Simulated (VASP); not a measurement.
# CO in VASP: single point with PBE+D3(BJ)

Aim: the single point of CO with PBE+D3(BJ).

Everything below comes from runs of VASP 6.6.1. Logs are shortened: lines on timing, memory, paths and dates and some standing lists are left out, and cuts for length are marked.

## Step 1: The cell of the first run

The cell holds a disordered packing, 20 atoms: a = 7.742 Å, b = 7.742 Å, c = 7.742 Å, α = 90.00°, β = 90.00°, γ = 90.00°.

## Step 2: Single point, PBE+D3(BJ)

INCAR reads:

```
  PREC = Accurate
  ENCUT = 520
  EDIFF = 1E-6
  ISMEAR = -1
  SIGMA = 0.05
  LREAL = F
  LASPH = T
  NELM = 120
  ALGO = Normal
  ISIF = 2
  LWAVE = F
  LCHARG = F
  GGA = PE
  IVDW = 12
  NBANDS = 66
  GGA_COMPAT = F
```

KPOINTS reads:

```
regular mesh
0
Gamma
  1 1 1
```

POSCAR reads:

```
CO
1.0
    7.7417530000      0.0000000000      0.0000000000
    0.0000000000      7.7417530000      0.0000000000
    0.0000000000      0.0000000000      7.7417530000
O C
10 10
Direct
    1.0011427644      0.2676008909      0.2083249104
    0.1315076831      0.7060803929      0.4568474349
    0.8844120963      0.8529205207      0.2266282585
    0.5255528044      0.2744210517      0.5838729290
    1.0020986203      0.3982302200      0.6320273974
    0.2581844190      0.8362963789     -0.0403397008
    0.8820482906      1.0087896113      0.5893109739
    0.4353665120      0.2017760060      0.1363902982
    0.6080664160      0.6502274097      0.5153483972
    0.7174473275      0.5249973746      0.8973290675
    1.0774174790      0.2139567098      0.0942034705
    0.2612457411      0.7533565072      0.4924207734
    0.7600991662      0.8334675622      0.1465301205
    0.4853164393      0.1462459471      0.6400617535
    1.1156646305      0.3447152086      0.7054345443
    0.2469079032      0.7156002006      0.0356379233
    0.9353049626      0.9746242227      0.7230791269
    0.5237315115      0.2400231575      0.0235218044
    0.6603543151      0.5668871120      0.4018857228
    0.5805274335      0.5425257044      0.8410498242
```

Potentials or basis: VASP PAW PBE potentials, release 64 (O, C).

On the command line:

```bash
$ cat potpaw_PBE.64/O/POTCAR potpaw_PBE.64/C/POTCAR > POTCAR
$ mpirun -np 1 vasp_gam > vasp.out
```

OUTCAR:

```text
PREC = Accurate
   ENCUT = 520
   EDIFF = 1E-6
   ISMEAR = -1
   LREAL = F
   LASPH = T
   NELM = 120
   ISIF = 2
   GGA = PE
   IVDW = 12
 IVDW          = 12

 ion  position               nearest neighbor table
   1  0.001  0.268  0.208-  11 1.14
   2  0.132  0.706  0.457-  12 1.10
   3  0.884  0.853  0.227-  13 1.15
   4  0.526  0.274  0.584-  14 1.13
   5  0.002  0.398  0.632-  15 1.13
   6  0.258  0.836  0.960-  16 1.11
   7  0.882  0.009  0.589-  17 1.15
   8  0.435  0.202  0.136-  18 1.15
   9  0.608  0.650  0.515-  19 1.16
  10  0.717  0.525  0.897-  20 1.15
  11  0.077  0.214  0.094-   1 1.14
  12  0.261  0.753  0.492-   2 1.10
  13  0.760  0.833  0.147-   3 1.15
  14  0.485  0.146  0.640-   4 1.13
  15  0.116  0.345  0.705-   5 1.13
  16  0.247  0.716  0.036-   6 1.11
  17  0.935  0.975  0.723-   7 1.15
  18  0.524  0.240  0.024-   8 1.15
  19  0.660  0.567  0.402-   9 1.16
  20  0.581  0.543  0.841-  10 1.15

  LATTYP: Found a simple cubic cell.
 ALAT       =     7.7417530000

  Lattice vectors:

 A1 = (   7.7417530000,   0.0000000000,   0.0000000000)
 A2 = (   0.0000000000,   7.7417530000,   0.0000000000)
 A3 = (   0.0000000000,   0.0000000000,   7.7417530000)

Analysis of symmetry for initial positions (statically):
=====================================================================
 Subroutine PRICEL returns:
 Original cell was already a primitive cell.

 Routine SETGRP: Setting up the symmetry group for a
 simple cubic supercell.

 Subroutine GETGRP returns: Found  1 space group operations
 (whereof  1 operations were pure point group operations)
 out of a pool of 48 trial point group operations.

The static configuration has the point symmetry C_1 .

Analysis of symmetry for dynamics (positions and initial velocities):
=====================================================================
 Subroutine PRICEL returns:
 Original cell was already a primitive cell.

 Routine SETGRP: Setting up the symmetry group for a
 simple cubic supercell.

 Subroutine GETGRP returns: Found  1 space group operations
 (whereof  1 operations were pure point group operations)
 out of a pool of 48 trial point group operations.

The dynamic configuration has the point symmetry C_1 .

 Subroutine INISYM returns: Found  1 space group operations
 (whereof  1 operations are pure point group operations),
 and found     1 'primitive' translations

----------------------------------------------------------------------------------------

                                     Primitive cell

  volume of cell :     463.9999

  direct lattice vectors                    reciprocal lattice vectors
     7.741753000  0.000000000  0.000000000     0.129169711  0.000000000  0.000000000
     0.000000000  7.741753000  0.000000000     0.000000000  0.129169711  0.000000000
     0.000000000  0.000000000  7.741753000     0.000000000  0.000000000  0.129169711

  length of vectors
     7.741753000  7.741753000  7.741753000     0.129169711  0.129169711  0.129169711

  position of ions in fractional coordinates (direct lattice)
     0.001142764  0.267600891  0.208324910
     0.131507683  0.706080393  0.456847435
     0.884412096  0.852920521  0.226628258
     0.525552804  0.274421052  0.583872929
     0.002098620  0.398230220  0.632027397
     0.258184419  0.836296379  0.959660299
     0.882048291  0.008789611  0.589310974
     0.435366512  0.201776006  0.136390298
     0.608066416  0.650227410  0.515348397
     0.717447327  0.524997375  0.897329068
     0.077417479  0.213956710  0.094203470
     0.261245741  0.753356507  0.492420773
     0.760099166  0.833467562  0.146530121
     0.485316439  0.146245947  0.640061753
     0.115664630  0.344715209  0.705434544
     0.246907903  0.715600201  0.035637923
     0.935304963  0.974624223  0.723079127
     0.523731512  0.240023157  0.023521804
     0.660354315  0.566887112  0.401885723
     0.580527434  0.542525704  0.841049824

  ion indices of the primitive-cell ions
   primitive index   ion index
                 1           1
                 2           2
                 3           3
                 4           4
                 5           5
                 6           6
                 7           7
                 8           8
                 9           9
                10          10
                11          11
                12          12
                13          13
                14          14
                15          15
                16          16
                17          17
                18          18
                19          19
                20          20

----------------------------------------------------------------------------------------

 KPOINTS: regular mesh

Automatic generation of k-mesh.
 Grid dimensions read from file:
 generate k-points for:    1    1    1

 Generating k-lattice:

  Cartesian coordinates                     Fractional coordinates (reciprocal lattice)
     0.129169711  0.000000000  0.000000000     1.000000000  0.000000000  0.000000000
     0.000000000  0.129169711  0.000000000     0.000000000  1.000000000  0.000000000
     0.000000000  0.000000000  0.129169711     0.000000000  0.000000000  1.000000000

  Length of vectors
     0.129169711  0.129169711  0.129169711

  Shift w.r.t. Gamma in fractional coordinates (k-lattice)
     0.000000000  0.000000000  0.000000000

 Subroutine IBZKPT returns following result:
 ===========================================

 Found      1 irreducible k-points:

 Following reciprocal coordinates:
            Coordinates               Weight
  0.000000  0.000000  0.000000      1.000000
   k-points           NKPTS =      1   k-points in BZ     NKDIM =      1   number of bands    NBANDS=     66
   number of dos      NEDOS =    301   number of ions     NIONS =     20
   total plane-waves  NPLWV = 216000
   dimension x,y,z NGX =    60 NGY =   60 NGZ =   60
   dimension x,y,z NGXF=   120 NGYF=  120 NGZF=  120
   ions per type =              10  10
   NGX,Y,Z   is equivalent  to a cutoff of  12.88, 12.88, 12.88 a.u.
   NGXF,Y,Z  is equivalent  to a cutoff of  25.77, 25.77, 25.77 a.u.
 SYSTEM =  unknown system
   PREC   = accura    normal or accurate (medium, high low for compatibility)
   ISTART =      0    job   : 0-new  1-cont  2-samecut
   ICHARG =      2    charge: 1-file 2-atom 10-const
   ISPIN  =      1    spin polarized calculation?
   LNONCOLLINEAR =      F non collinear calculations
   LSORBIT =      F    spin-orbit coupling
   LASPH  =      T    aspherical Exc in radial PAW
   ENCUT  =  520.0 eV  38.22 Ry    6.18 a.u.  14.39 14.39 14.39*2*pi/ulx,y,z
   NELM   =    120;   NELMIN=  2; NELMDL= -5     # of ELM steps
   EDIFF  = 0.1E-05   stopping-criterion for ELM
   LREAL  =      F    real-space projection
[... 7 lines left out ...]
   TEBEG  =    0.0;   TEEND  =   0.0 temperature during run
   PSTRESS=    0.0 pullay stress
   NELECT =     100.0000    total number of electrons
   NUPDOWN=      -1.0000    fix difference up-down
   EMIN   =  10.00;   EMAX   =-10.00  energy-range for DOS
   EFERMI =   0.00;   METHOD = LEGACY
   ISMEAR =    -1;   SIGMA  =   0.05  broadening in eV -4-tet -1-fermi 0-gaus
   EFERMI_NEDOS =   21; number of points for ismear=-14 and -15
   IALGO  =     38    algorithm
   IMIX   =      4    mixing-type and parameters
     AMIX     =   0.40;   BMIX     =  1.00
     AMIX_MAG =   1.60;   BMIX_MAG =  1.00
  volume/ion in A,a.u.               =      23.20       156.56
  Fermi-wavevector in a.u.,A,eV,Ry     =   0.981527  1.854817 13.107784  0.963395
  Thomas-Fermi vector in A             =   2.112540
   LORBIT       =      0    0 simple, 1 ext, 2 COOP (PROOUT), +10 PAW based schemes
   GGA     = PE    functional components
   LHFCALC =     F    Hartree Fock is set to
   AEXX    =    0.0000 exact exchange contribution
   IVDW    =    12    specifies the selected vdW correction
   LEPSILON=     F    determine dielectric tensor
   LRPA    =     F    only Hartree local field effects (RPA)
 non-spin polarized calculation
  energy-cutoff  :      520.00
  volume of cell :      464.00
 maximum number of plane-waves:      6267
 NGX is ok and might be reduce to    60

 number of electron     100.0000028 magnetization

 Free energy of the ion-electron system (eV)
  ---------------------------------------------------
  ext. energy  EPLUGINS =         0.00000000
  ---------------------------------------------------
  free energy    TOTEN  =      -147.04286836 eV

  energy without entropy =     -147.04286836  energy(sigma->0) =     -147.04286836

 E-fermi :  -3.7075     XC(G=0):  -6.3054

 val. band max:       -4.9012421834   @ k =   0.0000   0.0000   0.0000
 cond. band min:       0.5174073504   @ k =   0.0000   0.0000   0.0000
 fundamental gap:      5.4186495338
 Fermi energy:        -3.7074926470

 k-point     1 :       0.0000    0.0000    0.0000
  band No.  band energies     occupation
      1     -26.3951      2.00000
      2     -26.2488      2.00000
      3     -26.1479      2.00000
      4     -26.0248      2.00000
      5     -25.9223      2.00000
      6     -25.7587      2.00000
      7     -25.7311      2.00000
      8     -25.7129      2.00000
      9     -25.5097      2.00000
     10     -25.4486      2.00000
     11     -10.9916      2.00000
     12     -10.8371      2.00000
     13     -10.7968      2.00000
     14     -10.7536      2.00000
     15     -10.7335      2.00000
     16     -10.6722      2.00000
     17     -10.4832      2.00000
     18     -10.4519      2.00000
     19     -10.4333      2.00000
     20     -10.3536      2.00000
     21      -8.9286      2.00000
     22      -8.8362      2.00000
     23      -8.6888      2.00000
     24      -8.6672      2.00000
     25      -8.6226      2.00000
     26      -8.5978      2.00000
     27      -8.5569      2.00000
     28      -8.4544      2.00000
     29      -8.4116      2.00000
     30      -8.3948      2.00000
     31      -8.3729      2.00000
     32      -8.2923      2.00000
     33      -8.2502      2.00000
     34      -8.2145      2.00000
     35      -8.1398      2.00000
     36      -8.1119      2.00000
     37      -8.0703      2.00000
     38      -7.9683      2.00000
     39      -7.9564      2.00000
     40      -7.7816      2.00000
     41      -6.5597      2.00000
     42      -5.9037      2.00000
     43      -5.7526      2.00000
     44      -5.5880      2.00000
     45      -5.5505      2.00000
     46      -5.5359      2.00000
     47      -5.3079      2.00000
     48      -5.2179      2.00000
     49      -5.1347      2.00000
     50      -4.9012      2.00000
     51       0.5174      0.00000
     52       0.6160      0.00000
     53       0.7475      0.00000
     54       0.8416      0.00000
     55       0.9598      0.00000
     56       1.0729      0.00000
     57       1.0756      0.00000
     58       1.2290      0.00000
     59       1.3030      0.00000
     60       1.4452      0.00000
     61       1.5304      0.00000
     62       1.5938      0.00000
 [bands above 62 left out]

------------------------ aborting loop because EDIFF is reached ----------------------------------------

 Edisp (eV)   -1.17471

 E8    (eV) :    -0.3051

  FORCE on cell =-STRESS in cart. coord.  units (eV):
  Direction    XX          YY          ZZ          XY          YZ          ZX
  --------------------------------------------------------------------------------------
  -------------------------------------------------------------------------------------
  Total       5.39439     7.66741     1.76276     2.74327    -4.51995     0.70944
  in kB      18.62664    26.47533     6.08675     9.47244   -15.60725     2.44969
  external pressure =       17.06 kB  Pullay stress =        0.00 kB

 VOLUME and BASIS-vectors are now :
 -----------------------------------------------------------------------------
  energy-cutoff  :      520.00
  volume of cell :      464.00
      direct lattice vectors                 reciprocal lattice vectors
     7.741753000  0.000000000  0.000000000     0.129169711  0.000000000  0.000000000
     0.000000000  7.741753000  0.000000000     0.000000000  0.129169711  0.000000000
     0.000000000  0.000000000  7.741753000     0.000000000  0.000000000  0.129169711

 POSITION                                       TOTAL-FORCE (eV/Angst)
 -----------------------------------------------------------------------------------
      0.00885      2.07170      1.61280        -0.149686      0.147720      0.282836
      1.01810      5.46630      3.53680        -4.614340     -1.763601     -1.236687
      6.84690      6.60310      1.75450        -1.058804     -0.087333     -0.817027
      4.06870      2.12450      4.52020         0.528326      1.571945     -0.850416
      0.01625      3.08300      4.89300        -1.668392      0.753737     -0.989652
      1.99880      6.47440      7.42945         0.383631      3.807441     -2.395801
      6.82860      0.06805      4.56230         0.086515     -0.077112      0.277082
      3.37050      1.56210      1.05590         0.485999      0.204246     -0.350539
      4.70750      5.03390      3.98970         1.009648     -1.064728     -1.717898
      5.55430      4.06440      6.94690        -0.824003      0.407925     -0.594183
      0.59935      1.65640      0.72930        -0.071615     -0.096767     -0.226920
      2.02250      5.83230      3.81220         4.486050      1.855608      1.235595
      5.88450      6.45250      1.13440         1.043430      0.284922      0.663857
      3.75720      1.13220      4.95520        -0.564219     -1.821444      0.766911
      0.89545      2.66870      5.46130         1.665063     -0.680817      1.003920
      1.91150      5.54000      0.27590        -0.327107     -3.837655      2.381084
      7.24090      7.54530      5.59790        -0.218696     -0.008326     -0.226555
      4.05460      1.85820      0.18210        -0.487915     -0.626390      0.630432
      5.11230      4.38870      3.11130        -0.715281      1.083070      1.451223
      4.49430      4.20010      6.51120         1.011396     -0.052442      0.712739
 -----------------------------------------------------------------------------------
    total drift:                               -0.001801     -0.000826      0.000685

  FREE ENERGIE OF THE ION-ELECTRON SYSTEM (eV)
  ---------------------------------------------------
  free  energy   TOTEN  =      -148.2175815800 eV

  energy  without entropy=     -148.2175815799  energy(sigma->0) =     -148.21758158
```

Run time: 88 s. Hardware: 1 thread of Intel Xeon 8481C, shared host; peak memory 0.44 GiB.

Results:

* Free energy: -148.2176 eV
* Pressure: 1.7 GPa
* Largest force: 5.092 eV/Å
* Dispersion energy per atom: -0.059 eV

Forces on the atoms (eV/Å):
```
O   -0.150  0.148  0.283
O   -4.614 -1.764 -1.237
O   -1.059 -0.087 -0.817
O    0.528  1.572 -0.850
O   -1.668  0.754 -0.990
O    0.384  3.807 -2.396
O    0.087 -0.077  0.277
O    0.486  0.204 -0.351
O    1.010 -1.065 -1.718
O   -0.824  0.408 -0.594
C   -0.072 -0.097 -0.227
C    4.486  1.856  1.236
C    1.043  0.285  0.664
C   -0.564 -1.821  0.767
C    1.665 -0.681  1.004
C   -0.327 -3.838  2.381
C   -0.219 -0.008 -0.227
C   -0.488 -0.626  0.630
C   -0.715  1.083  1.451
C    1.011 -0.052  0.713
```

Levels at points of the mesh, in eV from the Fermi level:
| k point | band 46 | band 47 | band 48 | band 49 | band 50 | band 51 | band 52 | band 53 | band 54 | band 55 |
| --- | --- | --- | --- | --- | --- | --- | --- | --- | --- | --- |
| (0.00, 0.00, 0.00) | -1.83 | -1.60 | -1.51 | -1.43 | -1.19 | 4.22 | 4.32 | 4.45 | 4.55 | 4.67 |

Caveat: the k points lie up to 0.81 Å⁻¹ apart, too coarse for converged energies, forces and pressures.
